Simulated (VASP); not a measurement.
# O2 in VASP: single point with r2SCAN

Aim: the single point of O2 with r2SCAN.

Program: VASP 6.6.1. These are calculated values, not measurements. Logs are shortened: lines on timing, memory, paths and dates and some standing lists are left out, and cuts for length are marked.

**1. The cell of the first run**

The cell holds a molecule in a box, 2 atoms: a = 9.000 Å, b = 9.500 Å, c = 10.000 Å, α = 90.00°, β = 90.00°, γ = 90.00°.

**2. Single point, r2SCAN, collinear spin, ferromagnetic start**

POSCAR reads:

```
O
1.0
    9.0000000000      0.0000000000      0.0000000000
    0.0000000000      9.5000000000      0.0000000000
    0.0000000000      0.0000000000     10.0000000000
O
2
Direct
    0.5000000000      0.5000000000      0.4397325861
    0.5000000000      0.5000000000      0.5602674139
```

INCAR.step1 reads:

```
  ALGO = Normal
  EDIFF = 1E-4
  ENCUT = 520
  GGA = PE
  ISMEAR = 1
  ISPIN = 2
  LASPH = True
  LCHARG = False
  LREAL = False
  LWAVE = True
  MAGMOM = 1 1
  NBANDS = 17
  NELM = 150
  PREC = Accurate
  SIGMA = 0.02
```

INCAR.step2 reads:

```
  ALGO = Normal
  EDIFF = 1E-7
  ENCUT = 520
  ISIF = 2
  ISMEAR = 1
  ISPIN = 2
  ISTART = 1
  LASPH = True
  LCHARG = False
  LMIXTAU = True
  LORBIT = 11
  LREAL = False
  LWAVE = False
  MAGMOM = 1 1
  METAGGA = R2SCAN
  NBANDS = 17
  NELM = 150
  PREC = Accurate
  SIGMA = 0.02
```

KPOINTS reads:

```
k-points
0
Gamma
  1 1 1
```

Potentials or basis: VASP PAW PBE potentials, release 64 (O).

On the command line:

```
$ cat potpaw_PBE.64/O/POTCAR > POTCAR
$ cp INCAR.step1 INCAR
$ mpirun -np 1 vasp_gam > vasp.out
$ cp INCAR.step2 INCAR
$ mpirun -np 1 vasp_gam > vasp.out
```

OUTCAR:

```text
EDIFF = 1E-7
   ENCUT = 520
   ISIF = 2
   ISMEAR = 1
   ISPIN = 2
   ISTART = 1
   LASPH = True
   LORBIT = 11
   LREAL = False
   METAGGA = R2SCAN
   NELM = 150
   PREC = Accurate

 ion  position               nearest neighbor table
   1  0.500  0.500  0.440-   2 1.21
   2  0.500  0.500  0.560-   1 1.21

  LATTYP: Found a simple orthorhombic cell.
 ALAT       =     9.0000000000
 B/A-ratio  =     1.0555555556
 C/A-ratio  =     1.1111111111

  Lattice vectors:

 A1 = (   9.0000000000,   0.0000000000,   0.0000000000)
 A2 = (   0.0000000000,   9.5000000000,   0.0000000000)
 A3 = (   0.0000000000,   0.0000000000,  10.0000000000)

Analysis of symmetry for initial positions (statically):
=====================================================================
 Subroutine PRICEL returns:
 Original cell was already a primitive cell.

 Routine SETGRP: Setting up the symmetry group for a
 simple orthorhombic supercell.

 Subroutine GETGRP returns: Found  8 space group operations
 (whereof  8 operations were pure point group operations)
 out of a pool of  8 trial point group operations.

The static configuration has the point symmetry D_2h.

Analysis of symmetry for dynamics (positions and initial velocities):
=====================================================================
 Subroutine PRICEL returns:
 Original cell was already a primitive cell.

 Routine SETGRP: Setting up the symmetry group for a
 simple orthorhombic supercell.

 Subroutine GETGRP returns: Found  8 space group operations
 (whereof  8 operations were pure point group operations)
 out of a pool of  8 trial point group operations.

The dynamic configuration has the point symmetry D_2h.

Analysis of structural, dynamic, and magnetic symmetry:
=====================================================================
 Subroutine PRICEL returns:
 Original cell was already a primitive cell.

 Routine SETGRP: Setting up the symmetry group for a
 simple orthorhombic supercell.

 Subroutine GETGRP returns: Found  8 space group operations
 (whereof  8 operations were pure point group operations)
 out of a pool of  8 trial point group operations.

The overall configuration has the point symmetry D_2h.

 Subroutine INISYM returns: Found  8 space group operations
 (whereof  8 operations are pure point group operations),
 and found     1 'primitive' translations

[... 91 lines left out ...]
  volume/ion in A,a.u.               =     427.50      2884.91
  Fermi-wavevector in a.u.,A,eV,Ry     =   0.394893  0.746240  2.121703  0.155941
  Thomas-Fermi vector in A             =   1.339966
   LORBIT       =     11    0 simple, 1 ext, 2 COOP (PROOUT), +10 PAW based schemes
   METAGGA = R2SCAN    functional components
   LHFCALC =     F    Hartree Fock is set to
   AEXX    =    0.0000 exact exchange contribution
   IVDW    =     0    specifies the selected vdW correction
   LEPSILON=     F    determine dielectric tensor
   LRPA    =     F    only Hartree local field effects (RPA)
 spin polarized calculation
 Methfessel and Paxton  Order N= 1 SIGMA  =   0.02
  energy-cutoff  :      520.00
  volume of cell :      855.00
 maximum number of plane-waves:     11510
 NGX is ok and might be reduce to    70

 number of electron      12.0000002 magnetization       2.0000000

 Free energy of the ion-electron system (eV)
  ---------------------------------------------------
  ext. energy  EPLUGINS =         0.00000000
  ---------------------------------------------------
  free energy    TOTEN  =       -11.84740172 eV

  energy without entropy =      -11.84856130  energy(sigma->0) =      -11.84778825

 E-fermi :  -7.2755     XC(G=0):  -0.4302

 val. band max:       -7.2923694635   @ k =   0.0000   0.0000   0.0000
 cond. band min:      -3.8411942389   @ k =   0.0000   0.0000   0.0000
 fundamental gap:      3.4511752246
 Fermi energy:        -7.2755322557

 spin component 1

 k-point     1 :       0.0000    0.0000    0.0000
  band No.  band energies     occupation
      1     -34.5390      1.00000
      2     -21.7305      1.00000
      3     -14.1889      1.00000
      4     -14.1889      1.00000
      5     -13.8957      1.00000
      6      -7.2924      1.00000
[... 9 lines left out ...]
     16       3.1591      0.00000
     17       3.1641      0.00000
 Fermi energy:        -7.2755322557

 spin component 2

 k-point     1 :       0.0000    0.0000    0.0000
  band No.  band energies     occupation
      1     -33.1669      1.00000
      2     -19.2987      1.00000
      3     -12.7893      1.00000
      4     -11.6904      1.00000
      5     -11.6904      1.00000
      6      -3.8412      0.00000
[... 9 lines left out ...]
     16       3.2389      0.00000
     17       3.2413      0.00000

------------------------ aborting loop because EDIFF is reached ----------------------------------------

  FORCE on cell =-STRESS in cart. coord.  units (eV):
  Direction    XX          YY          ZZ          XY          YZ          ZX
  --------------------------------------------------------------------------------------
  -------------------------------------------------------------------------------------
  Total       -0.0765759     -0.0774345      1.6490003      0.0000000      0.0000000      0.0000000
  in kB       -0.1434949     -0.1451038      3.0900478      0.0000000      0.0000000      0.0000000
  external PRESSURE =       0.9338164 kB  Pullay stress =       0.0000000 kB

 VOLUME and BASIS-vectors are now :
 -----------------------------------------------------------------------------
  energy-cutoff  :      520.00
  volume of cell :      855.00
      direct lattice vectors                 reciprocal lattice vectors
     9.000000000  0.000000000  0.000000000     0.111111111  0.000000000  0.000000000
     0.000000000  9.500000000  0.000000000     0.000000000  0.105263158  0.000000000
     0.000000000  0.000000000 10.000000000     0.000000000  0.000000000  0.100000000

 POSITION                                       TOTAL-FORCE (eV/Angst)
 -----------------------------------------------------------------------------------
      4.50000      4.75000      4.39733         0.000000      0.000000     -1.449823
      4.50000      4.75000      5.60267         0.000000      0.000000      1.449823
 -----------------------------------------------------------------------------------
    total drift:                                0.000000      0.000000     -0.000000

  FREE ENERGIE OF THE ION-ELECTRON SYSTEM (eV)
  ---------------------------------------------------
  free  energy   TOTEN  =       -11.8474017185 eV

  energy  without entropy=      -11.8485612996  energy(sigma->0) =      -11.84778825

 total charge

# of ion       s       p       d       tot
------------------------------------------
    1        1.615   3.329   0.000   4.944
    2        1.615   3.329   0.000   4.944
--------------------------------------------------
tot          3.230   6.659   0.000   9.888

 magnetization (x)

# of ion       s       p       d       tot
------------------------------------------
    1        0.015   0.816   0.000   0.831
    2        0.015   0.816   0.000   0.831
--------------------------------------------------
tot          0.029   1.632   0.000   1.661
```

It took 5.1 min on 1 thread of Intel Xeon 6975P-C (Granite Rapids), shared host; peak memory 1.3 GiB.

What came out:

```yaml
Free_energy: -11.8474 eV
Largest_force: 1.450 eV/Å
Gap_between_the_frontier_levels: 3.45 eV
Net_moment: 2.00 μB per cell
Site_moments: O +0.83 μB
Valence_electrons_inside_the_program's_atomic_spheres: O 4.94
```

Forces in eV/Å, atoms in the order of the input:
```
O    0.000  0.000 -1.450
O    0.000  0.000  1.450
```

Levels at points of the mesh, in eV from the valence-band top:
Spin up:
```csv
k point,band 5,band 6,band 7,band 8,band 9,band 10
"(0.00, 0.00, 0.00)",-6.60,0.00,0.00,7.34,8.69,8.83
```
Spin down:
| k point | band 1 | band 2 | band 3 | band 4 | band 5 | band 6 | band 7 | band 8 | band 9 | band 10 |
| --- | --- | --- | --- | --- | --- | --- | --- | --- | --- | --- |
| (0.00, 0.00, 0.00) | -25.87 | -12.01 | -5.50 | -4.40 | -4.40 | 3.45 | 3.45 | 7.40 | 8.84 | 8.87 |

Caveat: the standard files for N, O and F lose accuracy on very short bonds; the PAW data sets were made with another functional, which shifts forces and pressure a little.
